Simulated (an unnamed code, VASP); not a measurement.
**NaSnI3 in VASP and in the unnamed code**

The input POSCAR:

```
NaSnI3
1.0
    6.2015391289      0.0000000000      0.0000000000
    0.0000000000      6.2015391289      0.0000000000
    0.0000000000      0.0000000000      6.1395237376
Na Sn I
1 1 3
Direct
    0.0000000000      0.0000000000      0.0000000000
    0.5000000000      0.5000000000      0.5000000000
    0.5000000000      0.5000000000      0.0000000000
    0.5000000000      0.0000000000      0.5000000000
    0.0000000000      0.5000000000      0.5000000000
```

INCAR.step1

```
ALGO = Normal
EDIFF = 1E-4
ENCUT = 520
GGA = PE
ISMEAR = 0
LASPH = True
LCHARG = False
LREAL = False
LWAVE = True
NBANDS = 29
NELM = 100
PREC = Accurate
SIGMA = 0.01
```

File INCAR.step2:

```
ALGO = Normal
EDIFF = 1E-7
ENCUT = 520
ISIF = 2
ISMEAR = 0
ISTART = 1
LASPH = True
LCHARG = True
LELF = True
LMIXTAU = True
LREAL = False
LVHAR = True
LWAVE = False
METAGGA = R2SCAN
NBANDS = 29
NELM = 100
PREC = Accurate
SIGMA = 0.01
```

File KPOINTS:

```
k-points
0
Gamma
  4 4 4
```

Input for the unnamed code:

```yaml
crystal:
  lattice:
    - [6.2015391289, 0.0, 0.0]
    - [0.0, 6.2015391289, 0.0]
    - [0.0, 0.0, 6.1395237376]
  atoms:
    - { symbol: Na, position: [0.0, 0.0, 0.0] }
    - { symbol: Sn, position: [0.5, 0.5, 0.5] }
    - { symbol: I, position: [0.5, 0.5, 0.0] }
    - { symbol: I, position: [0.5, 0.0, 0.5] }
    - { symbol: I, position: [0.0, 0.5, 0.5] }
kpoints:
  mp_grid: { grid: [4, 4, 4] }
  band_path:
    path: [[0.0, 0.0, 0.0], [0.0, 0.5, 0.0], [0.5, 0.5, 0.0], [0.5, 0.5, 0.5]]
    npoints: 1
hamiltonian:
  xc: r2scan
scf:
  occupations: { method: fixed }
  n_extra_bands: 5
output:
  forces: true
  stress: true
  eigenvalues: true
```

Change from the starting cell: uniaxial_z strain -1.0%.

Alike in both runs: task single point; functional r2SCAN; k mesh 4 × 4 × 4; no spin polarisation.

|  | VASP | unnamed code |
| --- | --- | --- |
| version | VASP 6.6.1 | unnamed code |
| potentials or method | VASP PAW PBE potentials, release 64 (Na_pv, Sn_d, I) | plane waves, PAW |
| plane-wave cutoff (eV) | 520 | 500 |
| occupations | gaussian, width 0.01 eV | fixed |
| valence electrons in the cell | 42 | 74 |

```csv
,VASP,unnamed code,unnamed code less VASP
gap on the k mesh at the Fermi level (eV),0.34,0.34,0.000
pressure (GPa),0.2,0.2,+0.02
"traceless stress, the component that is largest in VASP (GPa)",0.26,0.26,+0.001
```

VASP's potentials were made for PBE, not for r2SCAN. VASP's potentials hold 42 valence electrons a cell and the unnamed code's 74, so a difference there can come from the potentials and not from the codes.

Neither program's run includes spin-orbit coupling.

Run times:

- unnamed code: 17 s of wall time on 4 threads of an Intel Xeon at 2.5 GHz (Skylake/Cascade Lake), started by `dft run input.yaml --threads 4 --pin off --max-ram 4608MiB --backend cpu --events-out ev --progress --plain --runs-dir out`.

Each time is that of a single run on a shared host, so it is rough. A time includes anything else that the run computed. The unnamed code was a development build.
